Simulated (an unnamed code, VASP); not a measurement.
**MgSe: VASP beside the unnamed code**

The input INCAR:

```
PREC = Accurate ; ENCUT = 600
EDIFF = 1E-6 ; ISMEAR = 0
SIGMA = 0.1 ; LREAL = F
LASPH = T ; NELM = 120
ALGO = Normal ; ISIF = 2
LWAVE = F ; LCHARG = T
GGA = PE ; LELF = T
LVHAR = T ; NBANDS = 11
GGA_COMPAT = F
```

The input KPOINTS:

```
Automatic mesh
0
Gamma
  6 6 6
```

POSCAR

```
MgSe
1.0
    0.0000000000      2.9550000000      2.9550000000
    2.9550000000      0.0000000000      2.9550000000
    2.9550000000      2.9550000000      0.0000000000
Mg Se
1 1
Direct
    0.0000000000      0.0000000000      0.0000000000
    0.2500000000      0.2500000000      0.2500000000
```

Input for the unnamed code:

```yaml
crystal:
  lattice:
    - [0.0, 2.955, 2.955]
    - [2.955, 0.0, 2.955]
    - [2.955, 2.955, 0.0]
  atoms:
    - { symbol: Mg, position: [0.0, 0.0, 0.0] }
    - { symbol: Se, position: [0.25, 0.25, 0.25] }
basis:
  ecutwfc: 420
kpoints:
  mp_grid: { grid: [6, 6, 6] }
hamiltonian:
  xc: pbe
scf:
  occupations: { method: gaussian, width: 0.1 }
output:
  forces: true
  stress: true
  eigenvalues: true
```

Alike in both runs: task single point; functional PBE; k mesh 6 × 6 × 6; occupations gaussian, width 0.1 eV; no spin polarisation.

|  | VASP | unnamed code |
| --- | --- | --- |
| version | VASP 6.6.1 | unnamed code |
| potentials or method | VASP PAW PBE potentials, release 64 (Mg, Se), cutoff 600 eV | scalar-relativistic, plane waves, PAW |
| valence electrons in the cell | 8 | 26 |

|  | VASP | unnamed code | unnamed code less VASP |
| --- | --- | --- | --- |
| gap on the k mesh at the Fermi level (eV) | 2.72 | 2.73 | +0.007 |
| least direct gap on the mesh (eV) | 2.72 | 2.73 | +0.007 |
| pressure (GPa) | 2.1 | 2.1 | +0.04 |

VASP's potentials hold 8 valence electrons a cell and the unnamed code's 26, so a difference there can come from the potentials and not from the codes.

Cost of the runs:

|  | VASP | unnamed code |
| --- | --- | --- |
| wall time | not given | 0.44 s |
| run on | 1 core | 2 threads |
| processor | Intel Xeon 8259CL | Intel Xeon 6975P-C (Granite Rapids) |
| launch command | `mpirun -np 1 vasp_std > vasp.out` | `dft run input.yaml --threads 2 --pin off --max-ram 5120MiB --backend cpu --events-out ev --progress --plain --runs-dir out` |

Each run was timed once on a shared host, so it is rough. A run may also have computed things that aren't shown. The unnamed code was a development build. These times show the scale of the cost.
